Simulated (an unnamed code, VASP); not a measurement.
**ScAsSe4 in VASP and in the unnamed code**

```
CELL_PARAMETERS angstrom
0.00000 4.00545 4.00545
4.00545 0.00000 4.00545
4.00545 4.00545 0.00000
ATOMIC_POSITIONS crystal
Sc 0.75000 0.75000 0.75000
As 0.00000 0.00000 0.00000
Se 0.88201 0.37266 0.37266
Se 0.37266 0.37266 0.37266
Se 0.37266 0.88201 0.37266
Se 0.37266 0.37266 0.88201
```

Change from the starting cell: species swapped into the LuCdNi4 type (F-43m, No. 216).

Alike in both runs: functional PBE; k mesh 3 × 3 × 3; occupations gaussian, width 0.15 eV; no spin polarisation.

The unnamed code relaxed the structure, and its values are those at the end. VASP's run is a single point on that final structure, the one shown.

|  | VASP | unnamed code |
| --- | --- | --- |
| version | VASP 6.6.1 | unnamed code |
| potentials or method | VASP PAW PBE potentials, release 64 (Sc_sv, As, Se) | scalar-relativistic, plane waves, PAW |
| plane-wave cutoff (eV) | 500 | 420 |
| valence electrons in the cell | 40 | 90 |

```csv
,VASP,unnamed code,unnamed code less VASP
gap on the k mesh at the Fermi level (eV),none,none,-
pressure (GPa),0.5,0.4,-0.05
```

A gap of «none» marks a metal or a gap that the smearing closes. The functional is the same, so the differences come from potentials, cutoffs and numerics. VASP's potentials hold 40 valence electrons a cell and the unnamed code's 90, so a difference there can come from the potentials and not from the codes.

The k mesh is coarse, so the values compare programs but aren't converged.

Cost of the runs:

- unnamed code: 6.4 s of wall time on 1 thread of an Intel Xeon 6975P-C (Granite Rapids), started by `dft run input.yaml --threads 1 --pin off --max-ram 2560MiB --backend cpu --events-out ev --progress --plain --runs-dir out`.

Each time is that of a single run on a shared host, so it is rough. The unnamed code's time covers its whole relaxation, of 3 steps. The unnamed code was a development build. These times show the scale of the cost.
